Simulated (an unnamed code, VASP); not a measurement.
## Pb in VASP and in the unnamed code

The input INCAR:

```
SYSTEM = Pb
  PREC = Accurate
  ENCUT = 500
  EDIFF = 1E-7
  ISMEAR = 0
  SIGMA = 0.1
  LREAL = .False.
  LASPH = .True.
  NELM = 120
  ALGO = Normal
  ISIF = 3
  LWAVE = .False.
  LCHARG = .False.
  GGA = PE
  IBRION = 2
  NSW = 100
  EDIFFG = -0.002
  GGA_COMPAT = .False.
  NELMIN = 4
```

The input KPOINTS:

```
regular mesh
0
Gamma
  20 20 20
  0 0 0
```

File POSCAR:

```
Pb
1.0
    0.0000000000      2.4750200000      2.4750200000
    2.4750200000      0.0000000000      2.4750200000
    2.4750200000      2.4750200000      0.0000000000
Pb
1
Direct
    0.0000000000      0.0000000000      0.0000000000
```

Input for the unnamed code:

```yaml
crystal:
  lattice:
    - [0.0, 2.47502, 2.47502]
    - [2.47502, 0.0, 2.47502]
    - [2.47502, 2.47502, 0.0]
  atoms:
    - { symbol: Pb, position: [0.0, 0.0, 0.0] }
basis:
  ecutwfc: 420
kpoints:
  mp_grid: { grid: [20, 20, 20] }
hamiltonian:
  xc: pbe
scf:
  occupations: { method: gaussian, width: 0.1 }
output:
  forces: true
  stress: true
  eigenvalues: true
  write_density: true
  write_potential: true
  elf: true
  volumetric_format: npy
relax:
  adjacent_minimum: "off"
  f_tol: 0.002
  max_steps: 80
  cell: { stress_tol: 0.02 }
```

Alike in both runs: task relaxation of cell and atoms; functional PBE; k mesh 20 × 20 × 20; occupations gaussian, width 0.1 eV; no spin polarisation.

```csv
,VASP,unnamed code
version,VASP 6.6.1,unnamed code
potentials or method,"VASP PAW PBE potentials, release 64 (Pb_d)","scalar-relativistic, plane waves, PAW"
plane-wave cutoff (eV),500,420
valence electrons in the cell,14,14
```

The unnamed code gave:

| Quantity | Value |
| --- | --- |
| gap on the k mesh at the Fermi level, each at its own relaxed structure (eV) | none |
| relaxed volume (Å³/atom) | 32.01 |
| relaxed length of the cell vector where the two differ most in proportion (Å) | 3.564 |

Task: Estimate VASP's values.

Result: gap on the k mesh at the Fermi level, each at its own relaxed structure (eV): none; relaxed volume (Å³/atom): 31.98; relaxed length of the cell vector where the two differ most in proportion (Å): 3.563.

A gap of «none» marks a metal or a gap that the smearing closes.

Neither program's run includes spin-orbit coupling.

How long it took:

- unnamed code: 17 s of wall time on 1 thread of an Arm Neoverse V1, started by `dft run input.yaml --threads 1 --pin off --max-ram 3072MiB --backend cpu --events-out ev --progress --plain --runs-dir out`.

Each run was timed once on a shared host, so it is rough. The unnamed code's time covers its whole relaxation, of 3 steps. The unnamed code was a development build.
